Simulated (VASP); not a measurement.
# CsAsF6 (R-3) in VASP: single point with LDA

Aim: the single point of CsAsF6 with LDA.

All numbers are computed with VASP 6.6.1; they aren't measurements. Logs are shortened: lines on timing, memory, paths and dates and some standing lists are left out, and cuts for length are marked.

### 1 The cell of the first run

Symmetry: R-3, No. 148, trigonal system. The conventional cell has a = 7.712 Å, b = 7.712 Å, c = 7.866 Å, α = 90.00°, β = 90.00°, γ = 120.00°. Within 4.1 Å of Cs (site symmetry -3) lie 12 F at 3.10 to 3.24 Å and 2 As at 3.93 Å. Within 2.3 Å of As (site symmetry -3) lie 6 F at 1.75 Å. Within 2.3 Å of F (site symmetry 1) lie 1 As at 1.75 Å.

### 2 Single point, LDA

INCAR

```
  ALGO = Normal
  EDIFF = 1E-6
  ENCUT = 600
  GGA_COMPAT = F
  ISIF = 2
  ISMEAR = 0
  LASPH = T
  LCHARG = T
  LELF = T
  LREAL = F
  LVHAR = T
  LWAVE = F
  NBANDS = 38
  NELM = 120
  PREC = Accurate
  SIGMA = 0.01
```

KPOINTS

```
k-points
0
Gamma
  3 3 3
```

POSCAR

```
CsAsF6
1.0
    5.1670770000      0.0000000000      0.0000000000
   -0.5876867159      5.1335474136      0.0000000000
   -0.5876867159     -0.6588033413      5.0910988210
Cs As F
1 1 6
Direct
    0.5000000000      0.5000000000      0.5000000000
    0.0000000000      0.0000000000      0.0000000000
    0.1895970000      0.2754780000      0.9223450000
    0.2754780000      0.9223450000      0.1895970000
    0.0776550000      0.8104030000      0.7245220000
    0.7245220000      0.0776550000      0.8104030000
    0.8104030000      0.7245220000      0.0776550000
    0.9223450000      0.1895970000      0.2754780000
```

Potentials or basis: VASP PAW LDA potentials, release 64 (Cs_sv, As, F).

Launch:

```bash
$ cat potpaw_LDA.64/Cs_sv/POTCAR potpaw_LDA.64/As/POTCAR potpaw_LDA.64/F/POTCAR > POTCAR
$ mpirun -np 1 vasp_std > vasp.out
```

OUTCAR:

```text
EDIFF = 1E-6
   ENCUT = 600
   ISIF = 2
   ISMEAR = 0
   LASPH = T
   LREAL = F
   NELM = 120
   PREC = Accurate

 ion  position               nearest neighbor table
   1  0.500  0.500  0.500-
   2  0.000  0.000  0.000-   3 1.75   7 1.75   6 1.75   4 1.75   5 1.75   8 1.75
   3  0.190  0.275  0.922-   2 1.75
   4  0.275  0.922  0.190-   2 1.75
   5  0.078  0.810  0.725-   2 1.75
   6  0.725  0.078  0.810-   2 1.75
   7  0.810  0.725  0.078-   2 1.75
   8  0.922  0.190  0.275-   2 1.75

  LATTYP: Found a trigonal (rhomboedric) cell.
 ALAT       =     5.1670770000
 COS(alpha) =    -0.1137367831

  Lattice vectors:

 A1 = (   5.1670770000,   0.0000000000,   0.0000000000)
 A2 = (  -0.5876867159,   5.1335474136,   0.0000000000)
 A3 = (  -0.5876867159,  -0.6588033413,   5.0910988210)

Analysis of symmetry for initial positions (statically):
=====================================================================
 Subroutine PRICEL returns:
 Original cell was already a primitive cell.

 Routine SETGRP: Setting up the symmetry group for a
 trigonal (rhombohedral) supercell.

 Subroutine GETGRP returns: Found  6 space group operations
 (whereof  6 operations were pure point group operations)
 out of a pool of 12 trial point group operations.

The static configuration has the point symmetry S_6 .

Analysis of symmetry for dynamics (positions and initial velocities):
=====================================================================
 Subroutine PRICEL returns:
 Original cell was already a primitive cell.

 Routine SETGRP: Setting up the symmetry group for a
 trigonal (rhombohedral) supercell.

 Subroutine GETGRP returns: Found  6 space group operations
 (whereof  6 operations were pure point group operations)
 out of a pool of 12 trial point group operations.

The dynamic configuration has the point symmetry S_6 .

 Subroutine INISYM returns: Found  6 space group operations
 (whereof  6 operations are pure point group operations),
 and found     1 'primitive' translations

----------------------------------------------------------------------------------------

[... 85 lines left out ...]
   EDIFF  = 0.1E-05   stopping-criterion for ELM
   LREAL  =      F    real-space projection
   EDIFFG = 0.1E-04   stopping-criterion for IOM
   NSW    =      0    number of steps for IOM
   IBRION =     -1    ionic relax: 0-MD 1-quasi-New 2-CG
   NFREE  =      0    steps in history (QN), initial steepest desc. (CG)
   ISIF   =      2    stress and relaxation
   ISYM   =      2    0-nonsym 1-usesym 2-fastsym
   POTIM  = 0.5000    time-step for ionic-motion
   TEBEG  =    0.0;   TEEND  =   0.0 temperature during run
   PSTRESS=    0.0 pullay stress
   NELECT =      56.0000    total number of electrons
   NUPDOWN=      -1.0000    fix difference up-down
   EMIN   =  10.00;   EMAX   =-10.00  energy-range for DOS
   EFERMI =   0.00;   METHOD = LEGACY
   ISMEAR =     0;   SIGMA  =   0.01  broadening in eV -4-tet -1-fermi 0-gaus
   EFERMI_NEDOS =   21; number of points for ismear=-14 and -15
   IALGO  =     38    algorithm
   IMIX   =      4    mixing-type and parameters
     AMIX     =   0.40;   BMIX     =  1.00
     AMIX_MAG =   1.60;   BMIX_MAG =  1.00
  volume/ion in A,a.u.               =      16.88       113.91
  Fermi-wavevector in a.u.,A,eV,Ry     =   1.220805  2.306986 20.277632  1.490364
  Thomas-Fermi vector in A             =   2.356009
   LORBIT       =      0    0 simple, 1 ext, 2 COOP (PROOUT), +10 PAW based schemes
   GGA     = CA    functional components
   LHFCALC =     F    Hartree Fock is set to
   AEXX    =    0.0000 exact exchange contribution
   IVDW    =     0    specifies the selected vdW correction
   LEPSILON=     F    determine dielectric tensor
   LRPA    =     F    only Hartree local field effects (RPA)
 non-spin polarized calculation
 Gauss-broadening in eV      SIGMA  =   0.01
  energy-cutoff  :      600.00
  volume of cell :      135.04
 maximum number of plane-waves:      4517
 NGX is ok and might be reduce to    42
   NGX = 21   NGY = 21   NGZ = 21

 number of electron      56.0000001 magnetization

 Free energy of the ion-electron system (eV)
  ---------------------------------------------------
  ext. energy  EPLUGINS =         0.00000000
  ---------------------------------------------------
  free energy    TOTEN  =       -40.00836193 eV

  energy without entropy =      -40.00836193  energy(sigma->0) =      -40.00836193

 E-fermi :  -3.1835     XC(G=0):  -9.1400

 val. band max:       -3.2757732615   @ k =   0.0000   0.0000   0.0000
 cond. band min:       2.2547969046   @ k =   0.0000   0.0000   0.0000
 fundamental gap:      5.5305701661
 Fermi energy:        -3.1835428464

 k-point     1 :       0.0000    0.0000    0.0000
  band No.  band energies     occupation
      1     -25.3468      2.00000
      2     -23.6507      2.00000
      3     -23.6201      2.00000
      4     -23.6201      2.00000
      5     -22.8398      2.00000
      6     -22.8398      2.00000
[... 235 lines left out ...]
     37       9.4207      0.00000
     38       9.7868      0.00000

------------------------ aborting loop because EDIFF is reached ----------------------------------------

  FORCE on cell =-STRESS in cart. coord.  units (eV):
  Direction    XX          YY          ZZ          XY          YZ          ZX
  --------------------------------------------------------------------------------------
  -------------------------------------------------------------------------------------
  Total       -1.1860129     -1.1754779     -1.1602898      0.0460124      0.0586851      0.0523502
  in kB      -14.0710318    -13.9460434    -13.7658500      0.5458979      0.6962491      0.6210903
  external PRESSURE =     -13.9276417 kB  Pullay stress =       0.0000000 kB

 VOLUME and BASIS-vectors are now :
 -----------------------------------------------------------------------------
  energy-cutoff  :      600.00
  volume of cell :      135.04
      direct lattice vectors                 reciprocal lattice vectors
     5.167077000  0.000000000  0.000000000     0.193533017  0.022155592  0.025207321
    -0.587686716  5.133547414  0.000000000     0.000000000  0.194797071  0.025207321
    -0.587686716 -0.658803341  5.091098821     0.000000000  0.000000000  0.196421251

 POSITION                                       TOTAL-FORCE (eV/Angst)
 -----------------------------------------------------------------------------------
      1.99585      2.23737      2.54555         0.000000      0.000000      0.000000
      0.00000      0.00000      0.00000         0.000000      0.000000      0.000000
      0.27572      0.80654      4.69575         0.079195      0.109272     -0.019317
      0.76994      4.60999      0.96526         0.099556     -0.030850      0.087876
     -0.50081      3.68292      3.68861         0.041973     -0.074907     -0.105889
      3.22176     -0.13525      4.12584        -0.099556      0.030850     -0.087876
      3.71599      3.66821      0.39535        -0.079195     -0.109272      0.019317
      4.49251      0.79182      1.40249        -0.041973      0.074907      0.105889
 -----------------------------------------------------------------------------------
    total drift:                               -0.000000     -0.000000     -0.000000

  FREE ENERGIE OF THE ION-ELECTRON SYSTEM (eV)
  ---------------------------------------------------
  free  energy   TOTEN  =       -40.0083619283 eV

  energy  without entropy=      -40.0083619283  energy(sigma->0) =      -40.00836193
```

OSZICAR:

```text
N       E                     dE             d eps       ncg     rms          rms(c)
DAV:   1     0.398182940850E+03    0.39818E+03   -0.32635E+04   456   0.153E+03
DAV:   2    -0.194857500003E+02   -0.41767E+03   -0.40634E+03   554   0.328E+02
DAV:   3    -0.439154283195E+02   -0.24430E+02   -0.24347E+02   536   0.825E+01
DAV:   4    -0.441346005787E+02   -0.21917E+00   -0.21899E+00   554   0.856E+00
DAV:   5    -0.441364482756E+02   -0.18477E-02   -0.18473E-02   524   0.774E-01    0.139E+01
DAV:   6    -0.401781537497E+02    0.39583E+01   -0.12549E+01   554   0.219E+01    0.543E+00
DAV:   7    -0.400851967832E+02    0.92957E-01   -0.10545E+00   536   0.496E+00    0.267E+00
DAV:   8    -0.400124681434E+02    0.72729E-01   -0.11382E-01   568   0.240E+00    0.500E-01
DAV:   9    -0.400086566892E+02    0.38115E-02   -0.12724E-02   554   0.653E-01    0.192E-01
DAV:  10    -0.400083354644E+02    0.32122E-03   -0.13239E-03   564   0.229E-01    0.864E-02
DAV:  11    -0.400083632719E+02   -0.27807E-04   -0.17317E-04   554   0.699E-02    0.322E-02
DAV:  12    -0.400083612848E+02    0.19871E-05   -0.17932E-05   556   0.280E-02    0.747E-03
DAV:  13    -0.400083619283E+02   -0.64352E-06   -0.36448E-06   508   0.111E-02
   1 F= -.40008362E+02 E0= -.40008362E+02  d E =-.238243E-40
```

stdout:

```text
POSCAR found type information on POSCAR CsAsF
 POSCAR found :  3 types and       8 ions
 scaLAPACK will be used
 LDA part: xc-table for (Slater(with rela. corr.)+CA(PZ))
 , standard interpolation
 POSCAR, INCAR and KPOINTS ok, starting setup
 FFT: planning ... GRIDC
 FFT: planning ... GRID_SOFT
 FFT: planning ... GRID
 WAVECAR not read
 entering main loop
```

It took 32 s on 1 thread of Intel Xeon 8259CL, shared host; peak memory 0.22 GiB.

What came out:

```
Free energy            : -40.0084 eV
Pressure               : -1.4 GPa
Largest force          : 0.136 eV/Å
Band gap on the k mesh : 5.53 eV
```

Forces on the atoms (eV/Å):
```
Cs   0.000  0.000  0.000
As   0.000  0.000  0.000
F    0.079  0.109 -0.019
F    0.100 -0.031  0.088
F    0.042 -0.075 -0.106
F   -0.100  0.031 -0.088
F   -0.079 -0.109  0.019
F   -0.042  0.075  0.106
```

Stress tensor (GPa, compression positive):
```
-1.41  0.05  0.06
 0.05 -1.39  0.07
 0.06  0.07 -1.38
```

Levels at points of the mesh, in eV from the valence-band top:
| k point | band 25 | band 26 | band 27 | band 28 | band 29 | band 30 | band 31 | band 32 |
| --- | --- | --- | --- | --- | --- | --- | --- | --- |
| (0.00, 0.00, 0.00) | -0.61 | -0.26 | -0.26 | 0.00 | 5.53 | 9.55 | 10.22 | 10.22 |

Caveat: spin-orbit coupling is left out, which moves the levels of the heavy elements.
